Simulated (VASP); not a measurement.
Write the native input for VASP 6.6.1 that does the following.

```
Task                               : single point
Functional                         : HSE06
Potentials or basis                : VASP PAW PBE potentials, release 64 (Si, S)
Cutoff                             : 400 eV
k mesh                             : 4 × 4 × 4
Occupations                        : gaussian, width 0.01 eV
Spin                               : no spin polarisation
Dipole correction                  : no
Grid for exact exchange (PRECFOCK) : Normal
Further INCAR settings             : ALGO = Normal; EDIFF = 1e-06; NBANDS = 25
Share of exact exchange            : 0.25
Screening parameter                : 0.2079 1/Å
```

Crystal: SiS2.

```
Si S
1.0
    -2.74339    4.81807    2.76165
     2.74339   -4.81807    2.76165
     2.74339    4.81807   -2.76165
Si S
2 4
Direct
  0.75000 0.75000 0.00000
  0.25000 0.25000 0.00000
  0.11778 0.21222 0.32999
  0.88222 0.78778 0.67001
  0.61778 0.28778 0.90556
  0.38222 0.71222 0.09444
```

These files were run (other wordings do the same):

POSCAR

```
SiS2
1.0
   -2.7433908125      4.8180676592      2.7616510799
    2.7433908125     -4.8180676592      2.7616510799
    2.7433908125      4.8180676592     -2.7616510799
Si S
2 4
Direct
    0.7500000000      0.7500000000      0.0000000000
    0.2500000000      0.2500000000      0.0000000000
    0.1177775565      0.2122162993      0.3299938558
    0.8822224435      0.7877837007      0.6700061442
    0.6177775565      0.2877837007      0.9055612572
    0.3822224435      0.7122162993      0.0944387428
```

INCAR.step1

```
SYSTEM = SiS2
PREC = Accurate
ENCUT = 400
EDIFF = 1E-5
ISMEAR = 0
SIGMA = 0.01
LREAL = .False.
LASPH = .True.
NELM = 120
ALGO = Normal
ISIF = 2
LWAVE = .True.
NBANDS = 25
GGA = PE
GGA_COMPAT = .False.
KPAR = 4
```

INCAR.step2

```
SYSTEM = SiS2
PREC = Accurate
ENCUT = 400
EDIFF = 1E-6
ISMEAR = 0
SIGMA = 0.01
LREAL = .False.
LASPH = .True.
NELM = 120
ALGO = Normal
ISIF = 2
LWAVE = .False.
LCHARG = .True.
GGA = PE
LHFCALC = .True.
HFSCREEN = 0.2079
PRECFOCK = Normal
LVHAR = .True.
NBANDS = 25
ISTART = 1
GGA_COMPAT = .False.
KPAR = 4
```

KPOINTS

```
regular mesh
0
Gamma
  4 4 4
  0 0 0
```

Potentials or basis: VASP PAW PBE potentials, release 64 (Si, S).

The run is started by

```sh
$ cat potpaw_PBE.64/Si/POTCAR potpaw_PBE.64/S/POTCAR > POTCAR
$ cp INCAR.step1 INCAR
$ mpirun -np 4 vasp_std > vasp.out
$ cp INCAR.step2 INCAR
$ mpirun -np 4 vasp_std > vasp.out
```

It gave:

The pressure is 0.2 GPa. The largest force is 0.308 eV/Å. The band gap on the k mesh is 3.90 eV (least direct gap 4.23 eV).

Caveat: the PAW data sets were made with another functional, which shifts forces and pressure a little.

It took 47 min on 4 MPI ranks on Oxide Virtual Turin-like Processor, on a shared host, peak memory 0.35 GiB a rank.
